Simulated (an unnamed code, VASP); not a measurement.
**Si: VASP beside the unnamed code**

```
CELL_PARAMETERS angstrom
0.00000 2.72210 2.72210
2.72210 0.00000 2.72210
2.72210 2.72210 0.00000
ATOMIC_POSITIONS crystal
Si 0.87500 0.87500 0.87500
Si 0.12500 0.12500 0.12500
```

Change from the starting cell: volume scaled by 1, crystal datasets.

Alike in both runs: task single point; functional r2SCAN; k mesh 13 × 13 × 13; occupations fermi-dirac, width 0.08 eV; no spin polarisation.

```csv
,VASP,unnamed code
version,VASP 6.6.1,unnamed code
potentials or method,"VASP PAW PBE potentials, release 64 (Si), cutoff 550 eV","all-electron PAW with datasets made for the crystal, scalar-relativistic"
```

|  | VASP | unnamed code | unnamed code less VASP |
| --- | --- | --- | --- |
| pressure (GPa) | -0.2 | 0.0 | +0.23 |

VASP's potentials were made for PBE, not for r2SCAN. The unnamed code ran all-electron here, and VASP with PAW potentials.

Time and hardware:

- unnamed code: 5.1 s of wall time on 1 thread of an AMD EPYC 7R43 (Zen 3), started by `dft run input.yaml --threads 1 --pin off --max-ram 2048MiB --backend cpu --events-out ev --progress --plain --runs-dir out`.

Each run was timed once on a shared host, so it is rough. A time includes anything else that the run computed. The unnamed code was a development build. These times show the scale of the cost.
